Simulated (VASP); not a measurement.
# LiF (Fm-3m) in VASP: notebook

The runs below take LiF through single point, relaxation of cell and atoms, with PBEsol.

Program: VASP 6.6.1. These are calculated values, not measurements. Logs are shortened: lines on timing, memory, paths and dates and some standing lists are left out, and cuts for length are marked.

## Step 1: The cell of the first run

Symmetry: Fm-3m, No. 225, cubic system. The conventional cell has a = 4.008 Å, b = 4.008 Å, c = 4.008 Å, α = 90.00°, β = 90.00°, γ = 90.00°. Within 2.7 Å of Li (site symmetry m-3m) lie 6 F at 2.00 Å. F (site symmetry m-3m) has 6 Li at 2.00 Å within 2.7 Å.

## Step 2: Single point, PBEsol

File INCAR:

```
  PREC = Accurate
  ENCUT = 520
  EDIFF = 1E-7
  ISMEAR = 0
  SIGMA = 0.1
  LREAL = False
  LASPH = True
  NELM = 60
  ALGO = Normal
  ISIF = 2
  LWAVE = False
  LCHARG = True
  GGA = PS
  LELF = True
  LVHAR = True
  NBANDS = 12
```

File KPOINTS:

```
regular mesh
0
Gamma
  8 8 8
```

File POSCAR:

```
LiF
1.0
    0.0000000000      2.0039158505      2.0039158505
    2.0039158505      0.0000000000      2.0039158505
    2.0039158505      2.0039158505      0.0000000000
Li F
1 1
Direct
    0.0000000000      0.0000000000      0.0000000000
    0.5000000000      0.5000000000      0.5000000000
```

Potentials or basis: VASP PAW PBE potentials, release 64 (Li_sv, F).

Command:

```bash
$ cat potpaw_PBE.64/Li_sv/POTCAR potpaw_PBE.64/F/POTCAR > POTCAR
$ mpirun -np 1 vasp_std > vasp.out
```

OUTCAR:

```text
PREC = Accurate
   ENCUT = 520
   EDIFF = 1E-7
   ISMEAR = 0
   LREAL = False
   LASPH = True
   NELM = 60
   ISIF = 2
   GGA = PS

 ion  position               nearest neighbor table
   1  0.000  0.000  0.000-   2 2.00   2 2.00   2 2.00   2 2.00   2 2.00   2 2.00
   2  0.500  0.500  0.500-   1 2.00   1 2.00   1 2.00   1 2.00   1 2.00   1 2.00

  LATTYP: Found a face centered cubic cell.
 ALAT       =     4.0078317010

  Lattice vectors:

 A1 = (   0.0000000000,   2.0039158505,   2.0039158505)
 A2 = (   2.0039158505,   0.0000000000,   2.0039158505)
 A3 = (   2.0039158505,   2.0039158505,   0.0000000000)

Analysis of symmetry for initial positions (statically):
=====================================================================
 Subroutine PRICEL returns:
 Original cell was already a primitive cell.

 Routine SETGRP: Setting up the symmetry group for a
 face centered cubic supercell.

 Subroutine GETGRP returns: Found 48 space group operations
 (whereof 48 operations were pure point group operations)
 out of a pool of 48 trial point group operations.

The static configuration has the point symmetry O_h .

Analysis of symmetry for dynamics (positions and initial velocities):
=====================================================================
 Subroutine PRICEL returns:
 Original cell was already a primitive cell.

 Routine SETGRP: Setting up the symmetry group for a
 face centered cubic supercell.

 Subroutine GETGRP returns: Found 48 space group operations
 (whereof 48 operations were pure point group operations)
 out of a pool of 48 trial point group operations.

The dynamic configuration has the point symmetry O_h .

 Subroutine INISYM returns: Found 48 space group operations
 (whereof 48 operations are pure point group operations),
 and found     1 'primitive' translations

----------------------------------------------------------------------------------------

                                     Primitive cell

  volume of cell :      16.0942

  direct lattice vectors                    reciprocal lattice vectors
     0.000000000  2.003915850  2.003915850    -0.249511475  0.249511475  0.249511475
     2.003915850  0.000000000  2.003915850     0.249511475 -0.249511475  0.249511475
     2.003915850  2.003915850  0.000000000     0.249511475  0.249511475 -0.249511475

  length of vectors
     2.833964974  2.833964974  2.833964974     0.432166552  0.432166552  0.432166552

  position of ions in fractional coordinates (direct lattice)
     0.000000000  0.000000000  0.000000000
     0.500000000  0.500000000  0.500000000

  ion indices of the primitive-cell ions
   primitive index   ion index
                 1           1
                 2           2

----------------------------------------------------------------------------------------

 KPOINTS: regular mesh

Automatic generation of k-mesh.
 Grid dimensions read from file:
 generate k-points for:    8    8    8

 Generating k-lattice:

  Cartesian coordinates                     Fractional coordinates (reciprocal lattice)
    -0.031188934  0.031188934  0.031188934     0.125000000  0.000000000  0.000000000
     0.031188934 -0.031188934  0.031188934     0.000000000  0.125000000  0.000000000
     0.031188934  0.031188934 -0.031188934     0.000000000  0.000000000  0.125000000

  Length of vectors
     0.054020819  0.054020819  0.054020819

  Shift w.r.t. Gamma in fractional coordinates (k-lattice)
     0.000000000  0.000000000  0.000000000

 Subroutine IBZKPT returns following result:
 ===========================================

 Found     29 irreducible k-points:

 Following reciprocal coordinates:
            Coordinates               Weight
  0.000000  0.000000  0.000000      1.000000
  0.125000  0.000000  0.000000      8.000000
  0.250000  0.000000  0.000000      8.000000
  0.375000  0.000000  0.000000      8.000000
  0.500000  0.000000  0.000000      4.000000
  0.125000  0.125000  0.000000      6.000000
[... 16 lines left out ...]
  0.500000  0.250000  0.125000     48.000000
 -0.375000  0.250000  0.125000     24.000000
 [... further k-points ...]
   k-points           NKPTS =     29   k-points in BZ     NKDIM =     29   number of bands    NBANDS=     12
   number of dos      NEDOS =    301   number of ions     NIONS =      2
   total plane-waves  NPLWV =  13824
   dimension x,y,z NGX =    24 NGY =   24 NGZ =   24
   dimension x,y,z NGXF=    48 NGYF=   48 NGZF=   48
   ions per type =               1   1
   NGX,Y,Z   is equivalent  to a cutoff of  14.08, 14.08, 14.08 a.u.
   NGXF,Y,Z  is equivalent  to a cutoff of  28.16, 28.16, 28.16 a.u.
 SYSTEM =  unknown system
   PREC   = accura    normal or accurate (medium, high low for compatibility)
   ISTART =      0    job   : 0-new  1-cont  2-samecut
   ICHARG =      2    charge: 1-file 2-atom 10-const
   ISPIN  =      1    spin polarized calculation?
   LNONCOLLINEAR =      F non collinear calculations
   LSORBIT =      F    spin-orbit coupling
   LASPH  =      T    aspherical Exc in radial PAW
   ENCUT  =  520.0 eV  38.22 Ry    6.18 a.u.   5.27  5.27  5.27*2*pi/ulx,y,z
   NELM   =     60;   NELMIN=  2; NELMDL= -5     # of ELM steps
   EDIFF  = 0.1E-06   stopping-criterion for ELM
   LREAL  =      F    real-space projection
   EDIFFG = 0.1E-05   stopping-criterion for IOM
   NSW    =      0    number of steps for IOM
   IBRION =     -1    ionic relax: 0-MD 1-quasi-New 2-CG
   NFREE  =      0    steps in history (QN), initial steepest desc. (CG)
   ISIF   =      2    stress and relaxation
   ISYM   =      2    0-nonsym 1-usesym 2-fastsym
   POTIM  = 0.5000    time-step for ionic-motion
   TEBEG  =    0.0;   TEEND  =   0.0 temperature during run
   PSTRESS=    0.0 pullay stress
   NELECT =      10.0000    total number of electrons
   NUPDOWN=      -1.0000    fix difference up-down
   EMIN   =  10.00;   EMAX   =-10.00  energy-range for DOS
   EFERMI =   0.00;   METHOD = LEGACY
   ISMEAR =     0;   SIGMA  =   0.10  broadening in eV -4-tet -1-fermi 0-gaus
   EFERMI_NEDOS =   21; number of points for ismear=-14 and -15
   IALGO  =     38    algorithm
   IMIX   =      4    mixing-type and parameters
     AMIX     =   0.40;   BMIX     =  1.00
     AMIX_MAG =   1.60;   BMIX_MAG =  1.00
  volume/ion in A,a.u.               =       8.05        54.30
  Fermi-wavevector in a.u.,A,eV,Ry     =   1.396964  2.639880 26.551901  1.951510
  Thomas-Fermi vector in A             =   2.520267
   LORBIT       =      0    0 simple, 1 ext, 2 COOP (PROOUT), +10 PAW based schemes
   GGA     = PS    functional components
   LHFCALC =     F    Hartree Fock is set to
   AEXX    =    0.0000 exact exchange contribution
   IVDW    =     0    specifies the selected vdW correction
   LEPSILON=     F    determine dielectric tensor
   LRPA    =     F    only Hartree local field effects (RPA)
 non-spin polarized calculation
 Gauss-broadening in eV      SIGMA  =   0.10
  energy-cutoff  :      520.00
  volume of cell :       16.09
 maximum number of plane-waves:       445
 NGX is ok and might be reduce to    24
   NGX = 11   NGY = 11   NGZ = 11

 number of electron      10.0000000 magnetization

 number of electron       9.9999994 magnetization

 Free energy of the ion-electron system (eV)
  ---------------------------------------------------
  ext. energy  EPLUGINS =         0.00000000
  ---------------------------------------------------
  free energy    TOTEN  =        -9.85215690 eV

  energy without entropy =       -9.85215690  energy(sigma->0) =       -9.85215690

 E-fermi :  -0.4092     XC(G=0): -10.2780

 val. band max:       -1.0164971181   @ k =   0.0000   0.0000   0.0000
 cond. band min:       8.0397070390   @ k =   0.0000   0.0000   0.0000
 fundamental gap:      9.0562041571
 Fermi energy:        -0.4091786030

 k-point     1 :       0.0000    0.0000    0.0000
  band No.  band energies     occupation
      1     -41.1931      2.00000
      2     -20.9214      2.00000
      3      -1.0165      2.00000
      4      -1.0165      2.00000
      5      -1.0165      2.00000
      6       8.0397      0.00000
      7      23.0053      0.00000
      8      23.0053      0.00000
      9      23.0053      0.00000
     10      23.2394      0.00000
     11      23.2394      0.00000
     12      23.2394      0.00000

 k-point     2 :       0.1250    0.0000    0.0000
  band No.  band energies     occupation
      1     -41.1833      2.00000
      2     -20.8599      2.00000
      3      -1.4672      2.00000
      4      -1.0531      2.00000
      5      -1.0531      2.00000
      6       8.4751      0.00000
      7      19.4962      0.00000
      8      21.3167      0.00000
      9      21.3167      0.00000
     10      24.5883      0.00000
     11      24.6328      0.00000
     12      24.6328      0.00000

 k-point     3 :       0.2500    0.0000    0.0000
  band No.  band energies     occupation
      1     -41.1593      2.00000
      2     -20.7046      2.00000
      3      -2.4331      2.00000
      4      -1.1387      2.00000
      5      -1.1387      2.00000
      6       9.2765      0.00000
      7      16.8492      0.00000
      8      19.5165      0.00000
      9      19.5165      0.00000
     10      26.0114      0.00000
     11      26.4968      0.00000
     12      26.4968      0.00000
[... 286 lines left out ...]
 k-point    23 :       0.5000    0.2500    0.1250
  band No.  band energies     occupation
      1     -41.1236      2.00000
      2     -20.4101      2.00000
      3      -3.2136      2.00000
      4      -2.1763      2.00000
      5      -1.4453      2.00000
      6      11.2094      0.00000
      7      14.8565      0.00000
      8      18.0584      0.00000
      9      18.5087      0.00000
     10      24.6812      0.00000
     11      29.3613      0.00000
     12      32.0551      0.00000

 k-point    24 :      -0.3750    0.2500    0.1250
  band No.  band energies     occupation
      1     -41.1158      2.00000
      2     -20.3448      2.00000
      3      -3.4311      2.00000
      4      -2.2969      2.00000
      5      -1.5155      2.00000
      6      11.4046      0.00000
      7      14.6609      0.00000
      8      17.9235      0.00000
      9      18.1974      0.00000
     10      26.6049      0.00000
     11      27.7224      0.00000
     12      33.3092      0.00000

 [... further k-points ...]

------------------------ aborting loop because EDIFF is reached ----------------------------------------

  FORCE on cell =-STRESS in cart. coord.  units (eV):
  Direction    XX          YY          ZZ          XY          YZ          ZX
  --------------------------------------------------------------------------------------
  -------------------------------------------------------------------------------------
  Total       -0.0278113     -0.0278113     -0.0278113      0.0000000     -0.0000000      0.0000000
  in kB       -2.7686164     -2.7686164     -2.7686164      0.0000000     -0.0000000      0.0000000
  external PRESSURE =      -2.7686164 kB  Pullay stress =       0.0000000 kB

 VOLUME and BASIS-vectors are now :
 -----------------------------------------------------------------------------
  energy-cutoff  :      520.00
  volume of cell :       16.09
      direct lattice vectors                 reciprocal lattice vectors
     0.000000000  2.003915850  2.003915850    -0.249511475  0.249511475  0.249511475
     2.003915850  0.000000000  2.003915850     0.249511475 -0.249511475  0.249511475
     2.003915850  2.003915850  0.000000000     0.249511475  0.249511475 -0.249511475

 POSITION                                       TOTAL-FORCE (eV/Angst)
 -----------------------------------------------------------------------------------
      0.00000      0.00000      0.00000         0.000000      0.000000     -0.000000
      2.00392      2.00392      2.00392        -0.000000     -0.000000      0.000000
 -----------------------------------------------------------------------------------
    total drift:                               -0.000000     -0.000000      0.000000

  FREE ENERGIE OF THE ION-ELECTRON SYSTEM (eV)
  ---------------------------------------------------
  free  energy   TOTEN  =        -9.8521568981 eV

  energy  without entropy=       -9.8521568981  energy(sigma->0) =       -9.85215690
```

It took 5.3 s on 1 thread of Intel Xeon Platinum 8488C (Sapphire Rapids), shared host; peak memory 0.13 GiB.

What came out:

```
Free energy            : -9.8522 eV
Band gap on the k mesh : 9.06 eV, direct
```

Levels at points of the mesh, in eV from the valence-band top:
```
           k point  band 2  band 3  band 4  band 5  band 6  band 7  band 8  band 9
(0.00, 0.00, 0.00)  -19.90    0.00    0.00    0.00    9.06   24.02   24.02   24.02
(0.50, 0.00, 0.00)  -19.45   -2.60   -0.24   -0.24   10.65   16.73   18.86   18.86
(0.50, 0.50, 0.00)  -19.17   -3.13   -1.04   -1.04   14.77   16.26   17.51   20.26
```

Caveat: the cutoff is under 1.25 times the usual one of these potentials, so pressure, stress and relaxed cells hold a basis-set (Pulay) error; the PAW data sets were made with another functional, which shifts forces and pressure a little. A k mesh can miss the band edges.

## Step 3: Relaxation of cell and atoms, PBEsol

This run uses another cell than the first one, of 12.85 Å³/atom, 1.596 times its volume.

File INCAR:

```
SYSTEM = LiF
PREC = Accurate
ENCUT = 600
EDIFF = 1E-6
ISMEAR = 0
SIGMA = 0.1
LREAL = .FALSE.
LASPH = .TRUE.
NELM = 80
ALGO = Normal
ISIF = 3
LWAVE = .FALSE.
LCHARG = .FALSE.
GGA = PS
IBRION = 2
NSW = 80
EDIFFG = -0.05
```

File KPOINTS:

```
Automatic mesh
0
G
  8 8 8
  0 0 0
```

File POSCAR:

```
LiF
1.0
    0.0000000000      2.3420185379      2.3420185379
    2.3420185379      0.0000000000      2.3420185379
    2.3420185379      2.3420185379      0.0000000000
Li F
1 1
Direct
    0.0000000000      0.0000000000      0.0000000000
    0.5000000000      0.5000000000      0.5000000000
```

Potentials or basis: VASP PAW PBE potentials, release 64 (Li_sv, F).

Command:

```bash
$ cat potpaw_PBE.64/Li_sv/POTCAR potpaw_PBE.64/F/POTCAR > POTCAR
$ mpirun -np 1 vasp_std > vasp.out
```

OUTCAR:

```text
SYSTEM = LiF
   PREC = Accurate
   ENCUT = 600
   EDIFF = 1E-6
   ISMEAR = 0
   LREAL = .FALSE.
   LASPH = .TRUE.
   NELM = 80
   ISIF = 3
   GGA = PS
   IBRION = 2
   NSW = 80
   EDIFFG = -0.05

 ion  position               nearest neighbor table
   1  0.000  0.000  0.000-
   2  0.500  0.500  0.500-

  LATTYP: Found a face centered cubic cell.
 ALAT       =     4.6840370758

  Lattice vectors:

 A1 = (   0.0000000000,   2.3420185379,   2.3420185379)
 A2 = (   2.3420185379,   0.0000000000,   2.3420185379)
 A3 = (   2.3420185379,   2.3420185379,   0.0000000000)

Analysis of symmetry for initial positions (statically):
[... 178 lines left out ...]

------------------------ aborting loop because EDIFF is reached ----------------------------------------

  FORCE on cell =-STRESS in cart. coord.  units (eV):
  Direction    XX          YY          ZZ          XY          YZ          ZX
  --------------------------------------------------------------------------------------
  -------------------------------------------------------------------------------------
  Total       -2.1150904     -2.1150904     -2.1150904     -0.0000000      0.0000000     -0.0000000
  in kB     -131.8980998   -131.8980998   -131.8980998     -0.0000000      0.0000000     -0.0000000
  external PRESSURE =    -131.8980998 kB  Pullay stress =       0.0000000 kB
[... 1058 lines left out ...]
--------------------------------------- Ionic step        6  -------------------------------------------

 number of electron      10.0000004 magnetization

 Free energy of the ion-electron system (eV)
  ---------------------------------------------------
  ext. energy  EPLUGINS =         0.00000000
  ---------------------------------------------------
  free energy    TOTEN  =        -9.88608863 eV

  energy without entropy =       -9.88608863  energy(sigma->0) =       -9.88608863

 E-fermi :  -0.5965     XC(G=0): -10.2768

 val. band max:       -1.0294089479   @ k =   0.0000   0.0000   0.0000
 cond. band min:       8.0041682046   @ k =   0.0000   0.0000   0.0000
 fundamental gap:      9.0335771525
 Fermi energy:        -0.5965378576
[... 317 lines left out ...]
  FREE ENERGIE OF THE ION-ELECTRON SYSTEM (eV)
  ---------------------------------------------------
  free  energy   TOTEN  =        -9.8860886340 eV

  energy  without entropy=       -9.8860886340  energy(sigma->0) =       -9.88608863

 reached required accuracy - stopping structural energy minimisation
```

OSZICAR:

```text
N       E                     dE             d eps       ncg     rms          rms(c)
DAV:   1     0.432731536858E+02    0.43273E+02   -0.54548E+03   522   0.118E+03
DAV:   2    -0.799376190579E+01   -0.51267E+02   -0.48812E+02   581   0.207E+02
DAV:   3    -0.982405926338E+01   -0.18303E+01   -0.18281E+01   683   0.432E+01
[... 52 lines left out ...]
DAV:   2    -0.988691494676E+01    0.26905E-01   -0.15153E-01   528   0.329E+00    0.255E-01
DAV:   3    -0.988636667867E+01    0.54827E-03   -0.86529E-04   656   0.397E-01    0.144E-01
DAV:   4    -0.988608816621E+01    0.27851E-03   -0.32852E-04   789   0.200E-01    0.893E-03
DAV:   5    -0.988608791194E+01    0.25426E-06   -0.12543E-05   525   0.445E-02    0.336E-03
DAV:   6    -0.988608863402E+01   -0.72208E-06   -0.90874E-07   386   0.104E-02
   6 F= -.98860886E+01 E0= -.98860886E+01  d E =-.598795E+00
```

It took 27 s on 1 thread of Intel Xeon Platinum 8488C (Sapphire Rapids), shared host; peak memory 0.15 GiB.

What came out:

```yaml
Free_energy: -9.8861 eV
Relaxed_volume: 8.05 Å³/atom
Relaxed_cell: a = 2.834 Å, b = 2.834 Å, c = 2.834 Å, α = 60.00°, β = 60.00°, γ = 60.00°
Space_group_after_relaxing_to_0.05_Å: Fm-3m (No. 225)
Energy_gained_by_relaxing: 299.4 meV/atom
Ionic_steps: 6
Pressure_after_relaxing: -0.2 GPa
Band_gap_on_the_k_mesh: 9.03 eV, direct
```

Step by step:
| step | energy change (eV) | largest force (eV/Å) | pressure (GPa) | volume (Å³) |
| --- | --- | --- | --- | --- |
| 1 | 0.0000 | 0.0000 | -13.19 | 25.69 |
| 2 | -0.3016 | 0.0000 | -12.31 | 21.96 |
| 3 | -0.3943 | 0.0000 | 25.39 | 12.95 |
| 4 | -0.5723 | 0.0000 | -5.45 | 17.50 |
| 5 | -0.5979 | 0.0000 | 1.25 | 15.82 |
| 6 | -0.5988 | 0.0000 | -0.20 | 16.10 |

Final structure:
```yaml
crystal:
  lattice:
    - [0.00000, 2.00414, 2.00414]
    - [2.00414, 0.00000, 2.00414]
    - [2.00414, 2.00414, 0.00000]
  atoms:
    - { symbol: Li, position: [0.00000, 0.00000, 0.00000] }
    - { symbol: F, position: [0.50000, 0.50000, 0.50000] }
```

Levels at points of the mesh, in eV from the valence-band top:
```
           k point  band 3  band 4  band 5  band 6  band 7  band 8
(0.00, 0.00, 0.00)    0.00    0.00    0.00    9.03   24.02   24.02
(0.50, 0.00, 0.00)   -2.61   -0.24   -0.24   10.65   16.71   18.87
(0.50, 0.50, 0.00)   -3.13   -1.03   -1.03   14.77   16.27   17.49
```

Caveat: the cutoff is under 1.25 times the usual one of these potentials, so pressure, stress and relaxed cells hold a basis-set (Pulay) error; the volume moved by over 15 % at a fixed basis, so the end points are rough; the PAW data sets were made with another functional, which shifts forces and pressure a little. A k mesh can miss the band edges.

(Part 1 of 2 ends here.)
